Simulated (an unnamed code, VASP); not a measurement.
Ge in VASP and in the unnamed code

```
Ge
1.0
     4.01337    0.00000    0.00000
    -2.00669    3.47568    0.00000
     0.00000    0.00000    9.83071
Ge
6
Direct
  0.00000 0.00000 0.00000
  0.66667 0.33333 0.08333
  0.66667 0.33333 0.33334
  0.33333 0.66667 0.41666
  0.33333 0.66667 0.66667
  0.00000 0.00000 0.75000
```

Alike in both runs: task single point; functional PBEsol; k mesh 12 × 12 × 4; occupations gaussian, width 0.1 eV; no spin polarisation.

```csv
,VASP,unnamed code
version,VASP 6.6.1,unnamed code
potentials or method,"VASP PAW PBE potentials, release 64 (Ge_d)","scalar-relativistic, plane waves, PAW"
plane-wave cutoff (eV),500,420
valence electrons in the cell,84,84
```

```csv
,VASP,unnamed code,unnamed code less VASP
gap on the k mesh at the Fermi level (eV),none,none,-
pressure (GPa),-0.1,0.0,+0.11
```

VASP's potentials were made for PBE, not for PBEsol, and the unnamed code warns of the same on its side. A gap of «none» marks a metal or a gap that the smearing closes. The functional is the same, so the differences come from potentials, cutoffs and numerics.

How long it took:

|  | VASP | unnamed code |
| --- | --- | --- |
| wall time | not given | 4.6 s |
| run on | 1 core | 8 threads |
| processor | virtual AMD Turin | Intel Xeon 6975P-C (Granite Rapids) |
| launch command | `mpirun -np 1 vasp_std > vasp.out` | `dft run input.yaml --threads 8 --pin off --max-ram 20480MiB --backend cpu --events-out ev --progress --plain --runs-dir out` |

Each run was timed once on a host shared with other jobs, which can slow it. A time includes anything else that the run computed. The unnamed code was a development build.
